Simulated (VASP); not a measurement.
TiO2: single point with RPBE

Crystal: TiO2.

```
Ti O
1.0
     6.02796   -1.84502    0.00000
     6.02796    1.84502    0.00000
    -1.88896    0.00000    6.19977
Ti O
4 8
Direct
  0.90007 0.90007 0.28960
  0.19529 0.19529 0.28376
  0.09993 0.09993 0.71040
  0.80471 0.80471 0.71624
  0.36193 0.36193 0.29340
  0.26349 0.26349 0.65250
  0.86719 0.86719 0.99529
  0.73651 0.73651 0.34750
  0.94165 0.94165 0.63002
  0.13281 0.13281 0.00471
  0.63807 0.63807 0.70660
  0.05835 0.05835 0.36998
```

* Program: VASP 6.6.1
* Task: single point
* Functional: RPBE
* Potentials or basis: VASP PAW PBE potentials, release 64 (Ti_sv, O)
* Cutoff: 520 eV
* k mesh: 8 × 8 × 4
* Occupations: fermi-dirac, width 0.05 eV
* Spin: no spin polarisation

The pressure is 17.4 GPa. The largest force is 0.352 eV/Å and the band gap on the k mesh is 2.98 eV (least direct gap 3.16 eV).

Forces in eV/Å, atoms in the order of the input:
```
Ti  -0.157  0.000  0.123
Ti  -0.058  0.000  0.312
Ti   0.157  0.000 -0.123
Ti   0.058  0.000 -0.312
O    0.295  0.000 -0.002
O    0.232  0.000 -0.016
O    0.252  0.000  0.245
O   -0.232  0.000  0.016
O   -0.176  0.000  0.033
O   -0.252  0.000 -0.245
O   -0.295  0.000  0.002
O    0.176  0.000 -0.033
```

Stress tensor (GPa, compression positive):
```
17.30  0.00  0.25
 0.00 16.81  0.00
 0.25  0.00 18.07
```

Levels at points of the mesh, in eV from the valence-band top:
```tsv
k point	band 46	band 47	band 48	band 49	band 50	band 51
(0.00, 0.00, 0.00)	-0.72	-0.33	-0.19	2.98	3.36	3.61
(0.50, 0.00, 0.00)	-0.45	-0.21	-0.13	3.40	3.45	3.92
(0.50, 0.50, 0.00)	-0.58	-0.38	-0.11	3.13	3.18	3.74
(0.00, 0.00, 0.50)	-0.61	-0.59	-0.42	3.11	3.39	3.58
(0.50, 0.00, 0.50)	-0.51	-0.10	0.00	3.44	3.50	3.75
(0.50, 0.50, 0.50)	-0.35	-0.23	-0.19	3.26	3.37	3.53
```

It took 37 min on 1 thread of Intel Xeon 8259CL (shared host), peak memory 0.62 GiB.

Caveat: the cell stands under pressure; the PAW data sets were made with another functional, which shifts forces and pressure a little. A k mesh can miss the band edges.
